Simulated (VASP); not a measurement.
Write the native input for VASP 6.6.1 that does the following.

```
Task                   : single point
Functional             : RPBE
Potentials or basis    : VASP PAW PBE potentials, release 64 (Ni)
Cutoff                 : 520 eV
k mesh                 : 14 × 14 × 8
Occupations            : fermi-dirac, width 0.1 eV
Spin                   : no spin polarisation
Dipole correction      : no
Further INCAR settings : ALGO = Normal; EDIFF = 1e-06; NBANDS = 17
```

The structure of Ni lies in POSCAR:

```
Ni
1.0
    2.5066113297      0.0000000000      0.0000000000
   -1.2533056649      2.1707890889      0.0000000000
    0.0000000000      0.0000000000      4.1203743074
Ni
2
Direct
    0.3333333333      0.6666666667      0.2500000000
    0.6666666667      0.3333333333      0.7500000000
```

These files were run (other wordings do the same):

INCAR

```
PREC = Accurate
ENCUT = 520
EDIFF = 1E-6
ISMEAR = -1
SIGMA = 0.1
LREAL = False
LASPH = True
NELM = 100
ALGO = Normal
ISIF = 2
LWAVE = False
LCHARG = False
GGA = RP
NBANDS = 17
```

KPOINTS

```
regular mesh
0
Gamma
  14 14 8
```

Potentials or basis: VASP PAW PBE potentials, release 64 (Ni).

Run with:

```bash
$ cat potpaw_PBE.64/Ni/POTCAR > POTCAR
$ mpirun -np 1 vasp_std > vasp.out
```

It gave:

```
Pressure               : 0.3 GPa
Band gap on the k mesh : zero (band 10 reaches 9.03 eV, above the bottom of band 11 at 8.52 eV)
```

Caveat: the PAW data sets were made with another functional, which shifts forces and pressure a little; the run has no spin polarisation.

Run time: 18 s on 1 thread of AMD EPYC 9R45 96-Core Processor (Zen 5), with other jobs on the host, peak memory 0.13 GiB.
